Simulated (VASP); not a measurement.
# PrW2I2 (P4/mmm) in VASP: single point with PBE

Aim: the single point of PrW2I2 with PBE.

All numbers are computed with VASP 6.6.1; they aren't measurements. Logs are shortened: lines on timing, memory, paths and dates and some standing lists are left out, and cuts for length are marked.

### Step 1. The cell of the first run

It takes space group P4/mmm (No. 123, tetragonal). Conventional cell: a = 4.954 Å, b = 4.954 Å, c = 5.411 Å, α = 90.00°, β = 90.00°, γ = 90.00°. Within 5.0 Å of Pr (site symmetry 4/mmm) lie 8 I at 3.67 Å and 8 W at 3.68 Å and 4 Pr at 4.95 Å. Within 3.0 Å of W (site symmetry 4mm) lie 1 W at 2.26 Å and 4 I at 2.94 Å. I (site symmetry mmm) has 4 W at 2.94 Å and 4 I at 3.50 Å and 4 Pr at 3.67 Å within 3.9 Å.

The cell was built from a structure type or drawn by symmetry, and may not be a known phase.

### Step 2. Single point, PBE

INCAR reads:

```
SYSTEM = PrW2I2
PREC = Accurate ; ENCUT = 500
EDIFF = 1E-6 ; ISMEAR = 0
SIGMA = 0.2 ; LREAL = .False.
LASPH = .True. ; NELM = 200
ALGO = Normal ; ISIF = 2
LWAVE = .False. ; LCHARG = .True.
GGA = PE ; LELF = .True.
LVHAR = .True. ; NBANDS = 34
GGA_COMPAT = .False. ; LMAXMIX = 6
```

KPOINTS reads:

```
regular mesh
0
Gamma
  4 4 3
  0 0 0
```

POSCAR reads:

```
PrW2I2
1.0
    4.9541751870      0.0000000000      0.0000000000
    0.0000000000      4.9541751870      0.0000000000
    0.0000000000      0.0000000000      5.4111030674
Pr W I
1 2 2
Direct
    0.0000000000      0.0000000000      0.0000000000
    0.5000000000      0.5000000000      0.7911990300
    0.5000000000      0.5000000000      0.2088009700
    0.5000000000      0.0000000000      0.5000000000
    0.0000000000      0.5000000000      0.5000000000
```

Potentials or basis: VASP PAW PBE potentials, release 64 (Pr_3, W_sv, I), 4f in core.

Started as:

```console
cat potpaw_PBE.64/Pr_3/POTCAR potpaw_PBE.64/W_sv/POTCAR potpaw_PBE.64/I/POTCAR > POTCAR
mpirun -np 1 vasp_std > vasp.out
```

OUTCAR:

```text
SYSTEM = PrW2I2
   PREC = Accurate
   ENCUT = 500
   EDIFF = 1E-6
   ISMEAR = 0
   LREAL = .False.
   LASPH = .True.
   NELM = 200
   ISIF = 2
   GGA = PE

 ion  position               nearest neighbor table
   1  0.000  0.000  0.000-   4 3.67   5 3.67   4 3.67   5 3.67   5 3.67   5 3.67   4 3.67   4 3.67
                             2 3.68   3 3.68   2 3.68   3 3.68   2 3.68   3 3.68   2 3.68   3 3.68
   2  0.500  0.500  0.791-   3 2.26   4 2.94   5 2.94   4 2.94   5 2.94   3 3.15   1 3.68   1 3.68
                             1 3.68   1 3.68
   3  0.500  0.500  0.209-   2 2.26   4 2.94   5 2.94   4 2.94   5 2.94   2 3.15   1 3.68   1 3.68
                             1 3.68   1 3.68
   4  0.500  0.000  0.500-   2 2.94   3 2.94   2 2.94   3 2.94   5 3.50   5 3.50   5 3.50   5 3.50
                             1 3.67   1 3.67   1 3.67   1 3.67
   5  0.000  0.500  0.500-   2 2.94   3 2.94   2 2.94   3 2.94   4 3.50   4 3.50   4 3.50   4 3.50
                             1 3.67   1 3.67   1 3.67   1 3.67

  LATTYP: Found a simple tetragonal cell.
 ALAT       =     4.9541751870
 C/A-ratio  =     1.0922308685

  Lattice vectors:

 A1 = (   4.9541751870,   0.0000000000,   0.0000000000)
 A2 = (   0.0000000000,   4.9541751870,   0.0000000000)
 A3 = (   0.0000000000,   0.0000000000,   5.4111030674)

Analysis of symmetry for initial positions (statically):
=====================================================================
 Subroutine PRICEL returns:
 Original cell was already a primitive cell.

 Routine SETGRP: Setting up the symmetry group for a
 simple tetragonal supercell.

 Subroutine GETGRP returns: Found 16 space group operations
 (whereof 16 operations were pure point group operations)
 out of a pool of 16 trial point group operations.

The static configuration has the point symmetry D_4h.

Analysis of symmetry for dynamics (positions and initial velocities):
=====================================================================
 Subroutine PRICEL returns:
 Original cell was already a primitive cell.

 Routine SETGRP: Setting up the symmetry group for a
 simple tetragonal supercell.

 Subroutine GETGRP returns: Found 16 space group operations
 (whereof 16 operations were pure point group operations)
 out of a pool of 16 trial point group operations.

The dynamic configuration has the point symmetry D_4h.

 Subroutine INISYM returns: Found 16 space group operations
 (whereof 16 operations are pure point group operations),
 and found     1 'primitive' translations

----------------------------------------------------------------------------------------

                                     Primitive cell

  volume of cell :     132.8093

  direct lattice vectors                    reciprocal lattice vectors
     4.954175187  0.000000000  0.000000000     0.201849947  0.000000000  0.000000000
     0.000000000  4.954175187  0.000000000     0.000000000  0.201849947  0.000000000
     0.000000000  0.000000000  5.411103067     0.000000000  0.000000000  0.184805203

  length of vectors
     4.954175187  4.954175187  5.411103067     0.201849947  0.201849947  0.184805203

  position of ions in fractional coordinates (direct lattice)
     0.000000000  0.000000000  0.000000000
     0.500000000  0.500000000  0.791199030
     0.500000000  0.500000000  0.208800970
     0.500000000  0.000000000  0.500000000
     0.000000000  0.500000000  0.500000000

  ion indices of the primitive-cell ions
   primitive index   ion index
                 1           1
                 2           2
                 3           3
                 4           4
                 5           5

----------------------------------------------------------------------------------------

 KPOINTS: regular mesh

Automatic generation of k-mesh.
 Grid dimensions read from file:
 generate k-points for:    4    4    3

 Generating k-lattice:

  Cartesian coordinates                     Fractional coordinates (reciprocal lattice)
     0.050462487  0.000000000  0.000000000     0.250000000  0.000000000  0.000000000
     0.000000000  0.050462487  0.000000000     0.000000000  0.250000000  0.000000000
     0.000000000  0.000000000  0.061601734     0.000000000  0.000000000  0.333333333

  Length of vectors
     0.050462487  0.050462487  0.061601734

  Shift w.r.t. Gamma in fractional coordinates (k-lattice)
     0.000000000  0.000000000  0.000000000

 Subroutine IBZKPT returns following result:
 ===========================================

 Found     12 irreducible k-points:

 Following reciprocal coordinates:
            Coordinates               Weight
  0.000000  0.000000  0.000000      1.000000
  0.250000  0.000000  0.000000      4.000000
  0.500000  0.000000  0.000000      2.000000
  0.250000  0.250000  0.000000      4.000000
  0.500000  0.250000  0.000000      4.000000
  0.500000  0.500000  0.000000      1.000000
  0.000000  0.000000  0.333333      2.000000
  0.250000  0.000000  0.333333      8.000000
  0.500000  0.000000  0.333333      4.000000
  0.250000  0.250000  0.333333      8.000000
  0.500000  0.250000  0.333333      8.000000
  0.500000  0.500000  0.333333      2.000000
   k-points           NKPTS =     12   k-points in BZ     NKDIM =     12   number of bands    NBANDS=     34
   number of dos      NEDOS =    301   number of ions     NIONS =      5
   total plane-waves  NPLWV =  51840
   dimension x,y,z NGX =    36 NGY =   36 NGZ =   40
   dimension x,y,z NGXF=    72 NGYF=   72 NGZF=   80
   ions per type =               1   2   2
   NGX,Y,Z   is equivalent  to a cutoff of  12.08, 12.08, 12.29 a.u.
   NGXF,Y,Z  is equivalent  to a cutoff of  24.16, 24.16, 24.58 a.u.
 SYSTEM =  PrW2I2
   PREC   = accura    normal or accurate (medium, high low for compatibility)
   ISTART =      0    job   : 0-new  1-cont  2-samecut
   ICHARG =      2    charge: 1-file 2-atom 10-const
   ISPIN  =      1    spin polarized calculation?
   LNONCOLLINEAR =      F non collinear calculations
   LSORBIT =      F    spin-orbit coupling
   LASPH  =      T    aspherical Exc in radial PAW
   ENCUT  =  500.0 eV  36.75 Ry    6.06 a.u.   9.03  9.03  9.87*2*pi/ulx,y,z
   NELM   =    200;   NELMIN=  2; NELMDL= -5     # of ELM steps
   EDIFF  = 0.1E-05   stopping-criterion for ELM
   LREAL  =      F    real-space projection
   EDIFFG = 0.1E-04   stopping-criterion for IOM
   NSW    =      0    number of steps for IOM
   IBRION =     -1    ionic relax: 0-MD 1-quasi-New 2-CG
   NFREE  =      0    steps in history (QN), initial steepest desc. (CG)
   ISIF   =      2    stress and relaxation
   ISYM   =      2    0-nonsym 1-usesym 2-fastsym
   POTIM  = 0.5000    time-step for ionic-motion
   TEBEG  =    0.0;   TEEND  =   0.0 temperature during run
   PSTRESS=    0.0 pullay stress
   NELECT =      53.0000    total number of electrons
   NUPDOWN=      -1.0000    fix difference up-down
   EMIN   =  10.00;   EMAX   =-10.00  energy-range for DOS
   EFERMI =   0.00;   METHOD = LEGACY
   ISMEAR =     0;   SIGMA  =   0.20  broadening in eV -4-tet -1-fermi 0-gaus
   EFERMI_NEDOS =   21; number of points for ismear=-14 and -15
   IALGO  =     38    algorithm
   IMIX   =      4    mixing-type and parameters
     AMIX     =   0.40;   BMIX     =  1.00
     AMIX_MAG =   1.60;   BMIX_MAG =  1.00
  volume/ion in A,a.u.               =      26.56       179.25
  Fermi-wavevector in a.u.,A,eV,Ry     =   1.205287  2.277663 19.765424  1.452718
  Thomas-Fermi vector in A             =   2.340988
   LORBIT       =      0    0 simple, 1 ext, 2 COOP (PROOUT), +10 PAW based schemes
   GGA     = PE    functional components
   LHFCALC =     F    Hartree Fock is set to
   AEXX    =    0.0000 exact exchange contribution
   IVDW    =     0    specifies the selected vdW correction
   LEPSILON=     F    determine dielectric tensor
   LRPA    =     F    only Hartree local field effects (RPA)
 non-spin polarized calculation
 Gauss-broadening in eV      SIGMA  =   0.20
  energy-cutoff  :      500.00
  volume of cell :      132.81
 maximum number of plane-waves:      3396
   NGX = 19   NGY = 19   NGZ = 19

 number of electron      53.0000008 magnetization

 Free energy of the ion-electron system (eV)
  ---------------------------------------------------
  ext. energy  EPLUGINS =         0.00000000
  ---------------------------------------------------
  free energy    TOTEN  =       -29.97767680 eV

  energy without entropy =      -29.93177867  energy(sigma->0) =      -29.95472774

 E-fermi :   7.6387     XC(G=0): -10.5361

 val. band max:        7.4761899190   @ k =   0.2500   0.2500   0.3333
 cond. band min:       7.7567692774   @ k =   0.2500   0.0000   0.0000
 fundamental gap:      0.2805793585
 Fermi energy:         7.6386585448

 k-point     1 :       0.0000    0.0000    0.0000
  band No.  band energies     occupation
      1     -66.4122      2.00000
      2     -66.1544      2.00000
      3     -31.7277      2.00000
      4     -30.6404      2.00000
      5     -30.6404      2.00000
      6     -30.3570      2.00000
[... 26 lines left out ...]
     33       9.9812      0.00000
     34      10.4050      0.00000

 k-point     2 :       0.2500    0.0000    0.0000
  band No.  band energies     occupation
      1     -66.4122      2.00000
      2     -66.1544      2.00000
      3     -31.7276      2.00000
      4     -30.6419      2.00000
      5     -30.6403      2.00000
      6     -30.3578      2.00000
[... 26 lines left out ...]
     33      10.0764      0.00000
     34      10.7199      0.00000

 k-point     3 :       0.5000    0.0000    0.0000
  band No.  band energies     occupation
      1     -66.4122      2.00000
      2     -66.1544      2.00000
      3     -31.7276      2.00000
      4     -30.6435      2.00000
      5     -30.6402      2.00000
      6     -30.3587      2.00000
[... 26 lines left out ...]
     33      10.3287      0.00000
     34      10.6812      0.00000

 k-point     4 :       0.2500    0.2500    0.0000
  band No.  band energies     occupation
      1     -66.4122      2.00000
      2     -66.1544      2.00000
      3     -31.7276      2.00000
      4     -30.6419      2.00000
      5     -30.6411      2.00000
      6     -30.3578      2.00000
[... 26 lines left out ...]
     33      10.1246      0.00000
     34      10.4568      0.00000

 k-point     5 :       0.5000    0.2500    0.0000
  band No.  band energies     occupation
      1     -66.4122      2.00000
      2     -66.1544      2.00000
      3     -31.7275      2.00000
      4     -30.6426      2.00000
      5     -30.6410      2.00000
      6     -30.3586      2.00000
[... 26 lines left out ...]
     33      10.1746      0.00000
     34      10.6094      0.00000

 k-point     6 :       0.5000    0.5000    0.0000
  band No.  band energies     occupation
      1     -66.4122      2.00000
      2     -66.1544      2.00000
      3     -31.7275      2.00000
      4     -30.6418      2.00000
      5     -30.6418      2.00000
      6     -30.3586      2.00000
[... 26 lines left out ...]
     33       9.9492      0.00000
     34      10.4748      0.00000

 k-point     7 :       0.0000    0.0000    0.3333
  band No.  band energies     occupation
      1     -66.4086      2.00000
      2     -66.1581      2.00000
      3     -31.6483      2.00000
      4     -30.6299      2.00000
      5     -30.6299      2.00000
      6     -30.3681      2.00000
[... 26 lines left out ...]
     33       9.7838      0.00000
     34       9.8351      0.00000

 k-point     8 :       0.2500    0.0000    0.3333
  band No.  band energies     occupation
      1     -66.4086      2.00000
      2     -66.1581      2.00000
      3     -31.6481      2.00000
      4     -30.6315      2.00000
      5     -30.6299      2.00000
      6     -30.3688      2.00000
[... 26 lines left out ...]
     33      10.0393      0.00000
     34      10.0494      0.00000

 k-point     9 :       0.5000    0.0000    0.3333
  band No.  band energies     occupation
      1     -66.4086      2.00000
      2     -66.1581      2.00000
      3     -31.6480      2.00000
      4     -30.6332      2.00000
      5     -30.6298      2.00000
      6     -30.3696      2.00000
[... 26 lines left out ...]
     33       9.8847      0.00000
     34      10.4252      0.00000

 k-point    10 :       0.2500    0.2500    0.3333
  band No.  band energies     occupation
      1     -66.4086      2.00000
      2     -66.1581      2.00000
      3     -31.6480      2.00000
      4     -30.6315      2.00000
      5     -30.6308      2.00000
      6     -30.3688      2.00000
[... 26 lines left out ...]
     33      10.1828      0.00000
     34      10.2135      0.00000

 k-point    11 :       0.5000    0.2500    0.3333
  band No.  band energies     occupation
      1     -66.4086      2.00000
      2     -66.1581      2.00000
      3     -31.6479      2.00000
      4     -30.6324      2.00000
      5     -30.6307      2.00000
      6     -30.3695      2.00000
[... 26 lines left out ...]
     33       9.7606      0.00000
     34      10.2134      0.00000

 k-point    12 :       0.5000    0.5000    0.3333
  band No.  band energies     occupation
      1     -66.4086      2.00000
      2     -66.1581      2.00000
      3     -31.6478      2.00000
      4     -30.6316      2.00000
      5     -30.6316      2.00000
      6     -30.3695      2.00000
[... 26 lines left out ...]
     33       9.4773      0.00000
     34      10.0366      0.00000

------------------------ aborting loop because EDIFF is reached ----------------------------------------

  FORCE on cell =-STRESS in cart. coord.  units (eV):
  Direction    XX          YY          ZZ          XY          YZ          ZX
  --------------------------------------------------------------------------------------
  -------------------------------------------------------------------------------------
  Total       -0.2751199     -0.2751199      0.5525279      0.0000000     -0.0000000      0.0000000
  in kB       -3.3189759     -3.3189759      6.6655540      0.0000000     -0.0000000      0.0000000
  external PRESSURE =       0.0092007 kB  Pullay stress =       0.0000000 kB

 VOLUME and BASIS-vectors are now :
 -----------------------------------------------------------------------------
  energy-cutoff  :      500.00
  volume of cell :      132.81
      direct lattice vectors                 reciprocal lattice vectors
     4.954175187  0.000000000  0.000000000     0.201849947  0.000000000  0.000000000
     0.000000000  4.954175187  0.000000000     0.000000000  0.201849947  0.000000000
     0.000000000  0.000000000  5.411103067     0.000000000  0.000000000  0.184805203

 POSITION                                       TOTAL-FORCE (eV/Angst)
 -----------------------------------------------------------------------------------
      0.00000      0.00000      0.00000         0.000000      0.000000      0.000000
      2.47709      2.47709      4.28126         0.000000      0.000000     -0.252161
      2.47709      2.47709      1.12984         0.000000     -0.000000      0.252161
      2.47709      0.00000      2.70555         0.000000      0.000000      0.000000
      0.00000      2.47709      2.70555         0.000000      0.000000      0.000000
 -----------------------------------------------------------------------------------
    total drift:                                0.000000      0.000000      0.000000

  FREE ENERGIE OF THE ION-ELECTRON SYSTEM (eV)
  ---------------------------------------------------
  free  energy   TOTEN  =       -29.9776768000 eV

  energy  without entropy=      -29.9317786717  energy(sigma->0) =      -29.95472774
```

Run time: 27 s. Hardware: 1 thread of AMD EPYC 9R45 (Zen 5), shared host; peak memory 0.21 GiB.

Results:

```yaml
Free_energy: -29.9777 eV
Pressure: 0.0 GPa
Largest_force: 0.252 eV/Å
Band_gap_on_the_k_mesh: zero (an odd number of electrons rules out a gap without spin polarisation)
```

Forces on the atoms (eV/Å):
```
Pr   0.000  0.000  0.000
W    0.000  0.000 -0.252
W    0.000  0.000  0.252
I    0.000  0.000  0.000
I    0.000  0.000  0.000
```

Stress tensor (GPa, compression positive):
```
-0.33  0.00  0.00
 0.00 -0.33  0.00
 0.00  0.00  0.67
```

Caveat: the k points lie up to 0.39 Å⁻¹ apart, too coarse for converged energies and pressures of a metal; spin-orbit coupling is left out, which moves the levels of the heavy elements; the 4f electrons are frozen in the core, so they carry no moment and show no levels; an odd number of electrons without spin polarisation forces a metal; a magnetic or distorted state may lie lower; the run has no spin polarisation. Spin polarisation is off, so any magnetic state and its effect on volume and gap are missing.
